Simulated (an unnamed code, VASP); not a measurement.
# HC12 in VASP and in the unnamed code

The input INCAR:

```
SYSTEM = HC12
  PREC = Accurate
  ENCUT = 520
  EDIFF = 1E-7
  ISMEAR = 0
  SIGMA = 0.05
  LREAL = Auto
  LASPH = .TRUE.
  NELM = 80
  ALGO = Normal
  ISIF = 2
  LWAVE = .FALSE.
  LCHARG = .FALSE.
  LDIPOL = .TRUE.
  IDIPOL = 3
  DIPOL = 0.5 0.5 0.287
  GGA = PE
  NBANDS = 68
```

KPOINTS

```
Automatic mesh
0
G
  5 5 1
  0 0 0
```

POSCAR

```
HC12
1.0
    5.0509324483      0.0000000000      0.0000000000
    0.0000000000      5.0509324483      0.0000000000
    0.0000000000      0.0000000000     22.3754933530
C H
24 2
Direct
    0.0000000000      0.2500000000      0.1787670080
    0.0000000000      0.7500000000      0.1787670080
    0.5000000000      0.2500000000      0.1787670080
    0.5000000000      0.7500000000      0.1787670080
    0.0000000000      0.0000000000      0.2186716990
    0.0000000000      0.5000000000      0.2186716990
    0.5000000000      0.0000000000      0.2186716990
    0.5000000000      0.5000000000      0.2186716990
    0.2500000000      0.0000000000      0.2585763899
    0.2500000000      0.5000000000      0.2585763899
    0.7500000000      0.0000000000      0.2585763899
    0.7500000000      0.5000000000      0.2585763899
    0.2500000000      0.2500000000      0.2976014419
    0.2500000000      0.7500000000      0.2976014419
    0.7500000000      0.2500000000      0.2976014419
    0.7500000000      0.7500000000      0.2976014419
    0.0000000000      0.2500000000      0.3394883053
    0.0000000000      0.7500000000      0.3394883053
    0.5000000000      0.2500000000      0.3394883053
    0.5000000000      0.7500000000      0.3394883053
    0.0000000000      0.0000000000      0.3743154719
    0.0000000000      0.5000000000      0.3743154719
    0.5000000000      0.0000000000      0.3743154719
    0.5000000000      0.5000000000      0.3743154719
    0.8830908934      0.3750000000      0.3944267603
    1.1169091066      0.3750000000      0.3944267603
```

Input for the unnamed code:

```yaml
crystal:
  lattice:
    - [5.0509324483, 0.0, 0.0]
    - [0.0, 5.0509324483, 0.0]
    - [0.0, 0.0, 22.375493353]
  atoms:
    - { symbol: C, position: [0.0, 0.25, 0.178767008] }
    - { symbol: C, position: [0.0, 0.75, 0.178767008] }
    - { symbol: C, position: [0.5, 0.25, 0.178767008] }
    - { symbol: C, position: [0.5, 0.75, 0.178767008] }
    - { symbol: C, position: [0.0, 0.0, 0.218671699] }
    - { symbol: C, position: [0.0, 0.5, 0.218671699] }
    - { symbol: C, position: [0.5, 0.0, 0.218671699] }
    - { symbol: C, position: [0.5, 0.5, 0.218671699] }
    - { symbol: C, position: [0.25, 0.0, 0.2585763899] }
    - { symbol: C, position: [0.25, 0.5, 0.2585763899] }
    - { symbol: C, position: [0.75, 0.0, 0.2585763899] }
    - { symbol: C, position: [0.75, 0.5, 0.2585763899] }
    - { symbol: C, position: [0.25, 0.25, 0.2976014419] }
    - { symbol: C, position: [0.25, 0.75, 0.2976014419] }
    - { symbol: C, position: [0.75, 0.25, 0.2976014419] }
    - { symbol: C, position: [0.75, 0.75, 0.2976014419] }
    - { symbol: C, position: [0.0, 0.25, 0.3394883053] }
    - { symbol: C, position: [0.0, 0.75, 0.3394883053] }
    - { symbol: C, position: [0.5, 0.25, 0.3394883053] }
    - { symbol: C, position: [0.5, 0.75, 0.3394883053] }
    - { symbol: C, position: [0.0, 0.0, 0.3743154719] }
    - { symbol: C, position: [0.0, 0.5, 0.3743154719] }
    - { symbol: C, position: [0.5, 0.0, 0.3743154719] }
    - { symbol: C, position: [0.5, 0.5, 0.3743154719] }
    - { symbol: H, position: [0.8830908934, 0.375, 0.3944267603] }
    - { symbol: H, position: [1.1169091066, 0.375, 0.3944267603] }
basis:
  ecutwfc: 420
kpoints:
  mp_grid: { grid: [5, 5, 1] }
hamiltonian:
  xc: pbe
  pseudopotentials: { kind: paw, paw: { folder: soft_1 } }
scf:
  occupations: { method: gaussian, width: 0.05 }
output:
  forces: true
  eigenvalues: true
efield:
  axis: 3
  dipole_correction: true
  ramp_width: 0.04
```

Alike in both runs: task single point; functional PBE; k mesh 5 × 5 × 1; occupations gaussian, width 0.05 eV; no spin polarisation.

|  | VASP | unnamed code |
| --- | --- | --- |
| version | VASP 6.6.1 | unnamed code |
| potentials or method | VASP PAW PBE potentials, release 64 (C, H) | scalar-relativistic, plane waves, PAW |
| plane-wave cutoff (eV) | 520 | 420 |
| valence electrons in the cell | 98 | 98 |

```tsv
	VASP	unnamed code	unnamed code less VASP
gap on the k mesh at the Fermi level (eV)	none	none	-
rms of the force components (eV/Å)	1.874	1.868	-0.0060
```

Atom by atom the forces differ by 0.017 eV/Å (rms over components). A gap of «none» marks a metal or a gap that the smearing closes.

Cost of the runs:

|  | VASP | unnamed code |
| --- | --- | --- |
| wall time | not given | 50 s |
| run on | 1 core | 2 threads |
| processor | Intel Xeon 8259CL | Arm Neoverse N1 |
| launch command | `mpirun -np 1 vasp_std > vasp.out` | `dft run input.yaml --threads 2 --pin off --max-ram 6144MiB --backend cpu --events-out ev --progress --plain --runs-dir out` |

Each run was timed once on a host shared with other jobs, which can slow it. A time includes anything else that the run computed. The unnamed code was a development build.
